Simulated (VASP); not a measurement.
A run of VASP 6.6.1:

The input INCAR:

```
SYSTEM = Al2Pt
ALGO = Normal
EDIFF = 1E-8
ENCUT = 520
ISIF = 2
ISMEAR = -1
LASPH = .True.
LCHARG = .False.
LEFG = .True.
LREAL = .False.
LWAVE = .False.
NBANDS = 15
NELM = 100
PREC = Accurate
SIGMA = 0.08
```

KPOINTS

```
k-points
0
Gamma
  12 12 12
  0 0 0
```

POSCAR

```
Al2Pt
1.0
    0.0000000000      2.9845500000      2.9550000000
    2.9845500000      0.0000000000      2.9550000000
    2.9845500000      2.9845500000      0.0000000000
Al Pt
2 1
Direct
    0.2500000000      0.2500000000      0.2500000000
    0.7500000000      0.7500000000      0.7500000000
    0.0000000000      0.0000000000      0.0000000000
```

Potentials or basis: VASP PAW LDA potentials, release 64 (Al, Pt).

Run with:

```bash
$ cat potpaw_LDA.64/Al/POTCAR potpaw_LDA.64/Pt/POTCAR > POTCAR
$ mpirun -np 1 vasp_std > vasp.out
```

Hardware: 1 thread of AMD EPYC 9R45 96-Core Processor (Zen 5), with other jobs on the host.

Problem. How long does it take, and how much memory?

Solution. It took 62 s on 1 thread of AMD EPYC 9R45 96-Core Processor (Zen 5), on a shared host, peak memory 0.22 GiB. Counts: scf iterations 14, k points 163.
